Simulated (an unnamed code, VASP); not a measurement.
## One calculation of ZnS, two programs

```
CELL_PARAMETERS angstrom
0.00000 2.64835 2.64835
2.64835 0.00000 2.64835
2.64835 2.64835 0.00000
ATOMIC_POSITIONS crystal
Zn 0.00000 0.00000 0.00000
S 0.25000 0.25000 0.25000
```

Alike in both runs: task single point; functional LDA; k mesh 10 × 10 × 10; occupations gaussian, width 0.02 eV; no spin polarisation.

```csv
,VASP,unnamed code
version,VASP 6.6.1,unnamed code
potentials or method,"VASP PAW LDA potentials, release 64 (Zn, S), cutoff 500 eV","scalar-relativistic, plane waves, PAW"
valence electrons in the cell,18,18
```

|  | VASP | unnamed code | unnamed code less VASP |
| --- | --- | --- | --- |
| gap on the k mesh at the Fermi level (eV) | 2.16 | 2.12 | -0.041 |
| least direct gap on the mesh (eV) | 2.16 | 2.12 | -0.041 |
| pressure (GPa) | 0.2 | 0.0 | -0.23 |

LDA's correlation is that of Perdew and Zunger in VASP and of Perdew and Wang (1992) in the unnamed code.

Run times:

|  | VASP | unnamed code |
| --- | --- | --- |
| wall time | not given | 1.4 s |
| run on | 1 core | 4 threads |
| processor | Intel Xeon 6975P-C (Granite Rapids) | Intel Xeon Platinum 8488C (Sapphire Rapids) |
| launch command | `mpirun -np 1 vasp_std > vasp.out` | `dft run input.yaml --threads 4 --pin off --max-ram 10240MiB --backend cpu --events-out ev --progress --plain --runs-dir out` |

Each run was timed once on a shared host, so it is rough. A run may also have computed things that aren't shown. The unnamed code was a development build.
